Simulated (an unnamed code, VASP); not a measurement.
**Sb in VASP and in the unnamed code**

```
CELL_PARAMETERS angstrom
6.78438 0.00000 0.00000
-3.39219 5.87545 0.00000
0.00000 0.00000 23.19000
ATOMIC_POSITIONS crystal
Sb 0.66667 0.66667 0.59705
Sb 0.35931 0.00139 0.59647
Sb 0.02375 0.33323 0.59689
Sb 0.35064 0.32533 0.67191
Sb 0.01071 0.66842 0.66681
Sb 0.69139 0.00821 0.67210
```

Alike in both runs: task single point; functional PBEsol; dispersion D3(BJ); k mesh 6 × 6 × 1; occupations gaussian, width 0.04 eV; no spin polarisation.

|  | VASP | unnamed code |
| --- | --- | --- |
| version | VASP 6.6.1 | unnamed code |
| potentials or method | VASP PAW PBE potentials, release 64 (Sb) | scalar-relativistic, plane waves, PAW |
| plane-wave cutoff (eV) | 400 | 420 |
| valence electrons in the cell | 30 | 90 |

|  | VASP | unnamed code | unnamed code less VASP |
| --- | --- | --- | --- |
| gap on the k mesh at the Fermi level (eV) | 0.56 | 0.54 | -0.024 |
| least direct gap on the mesh (eV) | 0.56 | 0.54 | -0.024 |
| rms of the force components (eV/Å) | 0.106 | 0.163 | +0.0567 |

VASP's potentials were made for PBE, not for PBEsol, and the unnamed code warns of the same on its side. Atom by atom the forces differ by 0.067 eV/Å (rms over components). VASP's potentials hold 30 valence electrons a cell and the unnamed code's 90, so a difference there can come from the potentials and not from the codes.

Neither program's run includes spin-orbit coupling.

Cost of the runs:

- unnamed code: 34 s of wall time on 4 threads of an Intel Xeon at 2.7 GHz, started by `dft run input.yaml --threads 4 --pin off --max-ram 12288MiB --backend cpu --events-out ev --progress --plain --runs-dir out`.

Each time is that of a single run on a host shared with other jobs, which can slow it. A time includes anything else that the run computed. The unnamed code was a development build. These times show the scale of the cost.
